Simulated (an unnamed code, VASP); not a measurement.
**InP: VASP beside the unnamed code**

```xyz
2
Lattice="0.0000 2.9305 2.9305 2.9305 0.0000 2.9305 2.9305 2.9305 0.0000" Properties=species:S:1:pos:R:3 pbc="T T T"
In   -0.0154   -0.0096    0.0171
P     1.5224    1.5009    1.4017
```

Alike in both runs: task single point; functional PBE; k mesh 3 × 3 × 3; no spin polarisation.

```csv
,VASP,unnamed code
version,VASP 6.6.1,unnamed code
potentials or method,"VASP PAW PBE potentials, release 64 (In_d, P), cutoff 500 eV","plane waves, PAW"
occupations,"methfessel-paxton of order 1, width 0.1 eV",methfessel-paxton of order 1
valence electrons in the cell,18,18
```

The unnamed code gave:

| Quantity | Value |
| --- | --- |
| rms of the force components (eV/Å) | 0.692 |

Problem. What did VASP give for the same quantities?

Solution. rms of the force components (eV/Å): 0.685.

Atom by atom the forces differ by 0.007 eV/Å (rms over components).

The k mesh is coarse, so the values compare programs but aren't converged.
